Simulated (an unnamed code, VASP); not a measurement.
One calculation of BaO, two programs

```
CELL_PARAMETERS angstrom
0.00000 2.77267 2.77267
2.77267 0.00000 2.77267
2.77267 2.77267 0.00000
ATOMIC_POSITIONS crystal
Ba 0.50000 0.50000 0.50000
O 0.00000 0.00000 0.00000
```

Alike in both runs: task single point; functional PBE; k mesh 6 × 6 × 6; occupations gaussian, width 0.05 eV; no spin polarisation.

```csv
,VASP,unnamed code
version,VASP 6.6.1,unnamed code
potentials or method,"VASP PAW PBE potentials, release 64 (Ba_sv, O_h)","scalar-relativistic, plane waves, PAW"
plane-wave cutoff (eV),1340,420
valence electrons in the cell,16,16
```

```csv
,VASP,unnamed code,unnamed code less VASP
gap on the k mesh at the Fermi level (eV),1.99,2.05,+0.065
least direct gap on the mesh (eV),1.99,2.05,+0.065
pressure (GPa),2.7,1.1,-1.60
```

With one functional, cell and mesh, what is left measures potentials, basis and numerics.

Spin-orbit coupling is off throughout.

Time and hardware:

- unnamed code: 0.25 s of wall time on 2 threads of an AMD EPYC 9R45 (Zen 5), started by `dft run input.yaml --threads 2 --pin off --max-ram 2662MiB --backend cpu --events-out ev --progress --plain --runs-dir out`.

Each run was timed once on a shared host, so it is rough. A run may also have computed things that aren't shown. The unnamed code was a development build. These times show the scale of the cost.
